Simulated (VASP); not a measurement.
HfPbO3:

```
Hf Pb O
1.0
     4.15548    0.00000    0.00000
     0.00000    4.15548    0.00000
     0.00000    0.00000    4.15548
Hf Pb O
1 1 3
Direct
  0.50000 0.50000 0.50000
  0.00000 0.00000 0.00000
  0.00000 0.50000 0.50000
  0.50000 0.00000 0.50000
  0.50000 0.50000 0.00000
```

Base run:

| Quantity | Value |
| --- | --- |
| Program | VASP 6.6.1 |
| Functional | LDA |
| Potentials or basis | VASP PAW LDA potentials, release 64 (Hf_pv, Pb_d, O) |
| Cutoff | 600 eV |
| k mesh | 8 × 8 × 8 |
| Occupations | gaussian, width 0.01 eV |
| Spin | no spin polarisation |

Its results: band gap on the k mesh 2.30 eV (least direct gap 2.36 eV); pressure -10.1 GPa.

Task: The run is repeated on the same cell with these changes: k mesh from 8 × 8 × 8 to 2 × 2 × 2. What comes out?

Result: Band gap on the k mesh 2.20 eV (least direct gap 2.28 eV); pressure -8.0 GPa.

Caveats: some runs use coarse meshes; spin-orbit coupling is left out, which moves the levels of the heavy elements; the cell stands under tension (at least some runs).

A k mesh can miss the band edges.

Run times: of two timed runs behind this (LDA single point; inputs of 5 atoms), the shorter needed 19 s of wall time and the longer 69 s, on one MPI rank of Intel Xeon 8481C. Launch command: `mpirun -np 1 vasp_std > vasp.out`. The hosts were shared, so the times are rough.
